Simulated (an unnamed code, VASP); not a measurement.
## Tl in VASP and in the unnamed code

```xyz
2
Lattice="-4.1472 4.0668 1.6872 4.0668 -4.1472 1.6872 2.2996 2.2996 -1.8345" Properties=species:S:1:pos:R:3 pbc="T T T"
Tl   -1.8270    6.3457   -0.1473
Tl   -0.9646    3.1838    0.7700
```

Alike in both runs: task single point; functional RPBE; k mesh 12 × 12 × 11; occupations fermi-dirac, width 0.1 eV; no spin polarisation.

|  | VASP | unnamed code |
| --- | --- | --- |
| version | VASP 6.6.1 | unnamed code |
| potentials or method | VASP PAW PBE potentials, release 64 (Tl_d) | plane waves (420 eV) with PAW, scalar-relativistic |
| plane-wave cutoff (eV) | 520 | 420 |
| valence electrons in the cell | 26 | 26 |

```tsv
	VASP	unnamed code	unnamed code less VASP
pressure (GPa)	1.9	2.0	+0.05
traceless stress, the component that is largest in VASP (GPa)	0.15	0.15	0.000
```

VASP's potentials were made for PBE, not for RPBE. The functional is the same, so the differences come from potentials, cutoffs and numerics.

Spin-orbit coupling is off throughout.

Cost of the runs:

|  | VASP | unnamed code |
| --- | --- | --- |
| wall time | not given | 18 s |
| run on | 1 core | 2 threads |
| processor | Intel Xeon 6975P-C (Granite Rapids) | Arm Neoverse N1 |
| launch command | `mpirun -np 1 vasp_std > vasp.out` | not recorded |

Each time is that of a single run on a shared host, so it is rough. A run may also have computed things that aren't shown. The unnamed code was a development build.
